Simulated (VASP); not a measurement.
# Au (Fd-3m) in VASP: single point with PBEsol

Aim: the single point of Au with PBEsol.

All numbers are computed with VASP 6.6.1; they aren't measurements. Logs are shortened: lines on timing, memory, paths and dates and some standing lists are left out, and cuts for length are marked.

## Step 1: The cell of the first run

Symmetry: Fd-3m, No. 227, cubic system. Conventional cell: a = 4.701 Å, b = 4.701 Å, c = 4.701 Å, α = 90.00°, β = 90.00°, γ = 90.00°. Au (site symmetry -43m) has 4 Au at 2.04 Å within 2.7 Å.

This isn't the form of Au at room conditions, which is fcc.

## Step 2: Single point, PBEsol

File INCAR:

```
SYSTEM = Au
PREC = Accurate
ENCUT = 500
EDIFF = 1E-6
ISMEAR = -1
SIGMA = 0.08
LREAL = .FALSE.
LASPH = .TRUE.
NELM = 120
ALGO = Normal
ISIF = 2
LWAVE = .FALSE.
LCHARG = .FALSE.
GGA = PS
NBANDS = 18
GGA_COMPAT = .FALSE.
```

File KPOINTS:

```
Automatic mesh
0
G
  14 14 14
  0 0 0
```

File POSCAR:

```
Au
1.0
    0.0000000000      2.3504221024      2.3504221024
    2.3504221024      0.0000000000      2.3504221024
    2.3504221024      2.3504221024      0.0000000000
Au
2
Direct
   -0.1250000000     -0.1250000000     -0.1250000000
    0.1250000000      0.1250000000      0.1250000000
```

Potentials or basis: VASP PAW PBE potentials, release 64 (Au).

The run is started by

```sh
$ cat potpaw_PBE.64/Au/POTCAR > POTCAR
$ mpirun -np 1 vasp_std > vasp.out
```

OUTCAR:

```text
SYSTEM = Au
   PREC = Accurate
   ENCUT = 500
   EDIFF = 1E-6
   ISMEAR = -1
   LREAL = .FALSE.
   LASPH = .TRUE.
   NELM = 120
   ISIF = 2
   GGA = PS

 ion  position               nearest neighbor table
   1  0.875  0.875  0.875-   2 2.04   2 2.04   2 2.04   2 2.04
   2  0.125  0.125  0.125-   1 2.04   1 2.04   1 2.04   1 2.04

  LATTYP: Found a face centered cubic cell.
 ALAT       =     4.7008442048

  Lattice vectors:

 A1 = (   0.0000000000,   2.3504221024,   2.3504221024)
 A2 = (   2.3504221024,   0.0000000000,   2.3504221024)
 A3 = (   2.3504221024,   2.3504221024,   0.0000000000)

Analysis of symmetry for initial positions (statically):
=====================================================================
 Subroutine PRICEL returns:
 Original cell was already a primitive cell.

 Routine SETGRP: Setting up the symmetry group for a
 face centered cubic supercell.

 Subroutine GETGRP returns: Found 48 space group operations
 (whereof 12 operations were pure point group operations)
 out of a pool of 48 trial point group operations.

The static configuration has the point symmetry D_3d.
 The point group associated with its full space group is O_h .

Analysis of symmetry for dynamics (positions and initial velocities):
=====================================================================
 Subroutine PRICEL returns:
 Original cell was already a primitive cell.

 Routine SETGRP: Setting up the symmetry group for a
 face centered cubic supercell.

 Subroutine GETGRP returns: Found 48 space group operations
 (whereof 12 operations were pure point group operations)
 out of a pool of 48 trial point group operations.

The dynamic configuration has the point symmetry D_3d.
 The point group associated with its full space group is O_h .

 Subroutine INISYM returns: Found 48 space group operations
 (whereof 12 operations are pure point group operations),
 and found     1 'primitive' translations

----------------------------------------------------------------------------------------

                                     Primitive cell

  volume of cell :      25.9697

[... 78 lines left out ...]
 SYSTEM =  Au
   PREC   = accura    normal or accurate (medium, high low for compatibility)
   ISTART =      0    job   : 0-new  1-cont  2-samecut
   ICHARG =      2    charge: 1-file 2-atom 10-const
   ISPIN  =      1    spin polarized calculation?
   LNONCOLLINEAR =      F non collinear calculations
   LSORBIT =      F    spin-orbit coupling
   LASPH  =      T    aspherical Exc in radial PAW
   ENCUT  =  500.0 eV  36.75 Ry    6.06 a.u.   6.06  6.06  6.06*2*pi/ulx,y,z
   NELM   =    120;   NELMIN=  2; NELMDL= -5     # of ELM steps
   EDIFF  = 0.1E-05   stopping-criterion for ELM
   LREAL  =      F    real-space projection
   EDIFFG = 0.1E-04   stopping-criterion for IOM
   NSW    =      0    number of steps for IOM
   IBRION =     -1    ionic relax: 0-MD 1-quasi-New 2-CG
   NFREE  =      0    steps in history (QN), initial steepest desc. (CG)
   ISIF   =      2    stress and relaxation
   ISYM   =      2    0-nonsym 1-usesym 2-fastsym
   POTIM  = 0.5000    time-step for ionic-motion
   TEBEG  =    0.0;   TEEND  =   0.0 temperature during run
   PSTRESS=    0.0 pullay stress
   NELECT =      22.0000    total number of electrons
   NUPDOWN=      -1.0000    fix difference up-down
   EMIN   =  10.00;   EMAX   =-10.00  energy-range for DOS
   EFERMI =   0.00;   METHOD = LEGACY
   ISMEAR =    -1;   SIGMA  =   0.08  broadening in eV -4-tet -1-fermi 0-gaus
   EFERMI_NEDOS =   21; number of points for ismear=-14 and -15
   IALGO  =     38    algorithm
   IMIX   =      4    mixing-type and parameters
     AMIX     =   0.40;   BMIX     =  1.00
     AMIX_MAG =   1.60;   BMIX_MAG =  1.00
  volume/ion in A,a.u.               =      12.98        87.63
  Fermi-wavevector in a.u.,A,eV,Ry     =   1.549030  2.927242 32.647102  2.399494
  Thomas-Fermi vector in A             =   2.653896
   LORBIT       =      0    0 simple, 1 ext, 2 COOP (PROOUT), +10 PAW based schemes
   GGA     = PS    functional components
   LHFCALC =     F    Hartree Fock is set to
   AEXX    =    0.0000 exact exchange contribution
   IVDW    =     0    specifies the selected vdW correction
   LEPSILON=     F    determine dielectric tensor
   LRPA    =     F    only Hartree local field effects (RPA)
 non-spin polarized calculation
  energy-cutoff  :      500.00
  volume of cell :       25.97
 maximum number of plane-waves:       673
   NGX = 13   NGY = 13   NGZ = 13

 number of electron      22.0000001 magnetization

 Free energy of the ion-electron system (eV)
  ---------------------------------------------------
  ext. energy  EPLUGINS =         0.00000000
  ---------------------------------------------------
  free energy    TOTEN  =         9.75175944 eV

  energy without entropy =        9.76973791  energy(sigma->0) =        9.76074867

 E-fermi :  15.3303     XC(G=0): -14.1387

 val. band max:       15.3218695306   @ k =  -0.4286   0.1429   0.0714
 cond. band min:      15.3476830875   @ k =   0.5000   0.0000   0.0000
 fundamental gap:      0.0258135568
 Fermi energy:        15.3303311073

 k-point     1 :       0.0000    0.0000    0.0000
  band No.  band energies     occupation
      1       1.8865      2.00000
      2       4.0312      2.00000
      3       4.0312      2.00000
      4       5.2857      2.00000
      5       5.2857      2.00000
      6       5.2857      2.00000
[... 481 lines left out ...]
      5       5.2441      2.00000
      6       6.7675      2.00000
[... 10 lines left out ...]
     17      30.7631      0.00000
     18      31.7989      0.00000

 [... further k-points ...]

------------------------ aborting loop because EDIFF is reached ----------------------------------------

  FORCE on cell =-STRESS in cart. coord.  units (eV):
  Direction    XX          YY          ZZ          XY          YZ          ZX
  --------------------------------------------------------------------------------------
  -------------------------------------------------------------------------------------
  Total       58.5157990     58.5157990     58.5157990     -0.0000000      0.0000000      0.0000000
  in kB     3610.0742883   3610.0742883   3610.0742883     -0.0000000      0.0000000      0.0000000
  external PRESSURE =    3610.0742883 kB  Pullay stress =       0.0000000 kB

 VOLUME and BASIS-vectors are now :
 -----------------------------------------------------------------------------
  energy-cutoff  :      500.00
  volume of cell :       25.97
      direct lattice vectors                 reciprocal lattice vectors
     0.000000000  2.350422102  2.350422102    -0.212727748  0.212727748  0.212727748
     2.350422102  0.000000000  2.350422102     0.212727748 -0.212727748  0.212727748
     2.350422102  2.350422102  0.000000000     0.212727748  0.212727748 -0.212727748

 POSITION                                       TOTAL-FORCE (eV/Angst)
 -----------------------------------------------------------------------------------
      4.11324      4.11324      4.11324         0.000000     -0.000000     -0.000000
      0.58761      0.58761      0.58761        -0.000000      0.000000      0.000000
 -----------------------------------------------------------------------------------
    total drift:                                0.000000      0.000000      0.000000

  FREE ENERGIE OF THE ION-ELECTRON SYSTEM (eV)
  ---------------------------------------------------
  free  energy   TOTEN  =         9.7517594396 eV

  energy  without entropy=        9.7697379091  energy(sigma->0) =        9.76074867
```

Run time: 36 s. Hardware: 1 thread of Intel Xeon 8481C, shared host; peak memory 0.16 GiB.

What came out:

| Item | Value |
| --- | --- |
| Free energy | 9.7518 eV |
| Pressure | 361.0 GPa |
| Band gap on the k mesh | zero (bands 11 and 12 overlap by 0.79 eV) |

Caveat: the cell stands under pressure; the PAW data sets were made with another functional, which shifts forces and pressure a little; spin-orbit coupling is left out, which moves the levels of the heavy elements.

The gap in the log of VASP goes by the Fermi energy; the results here count the filled bands.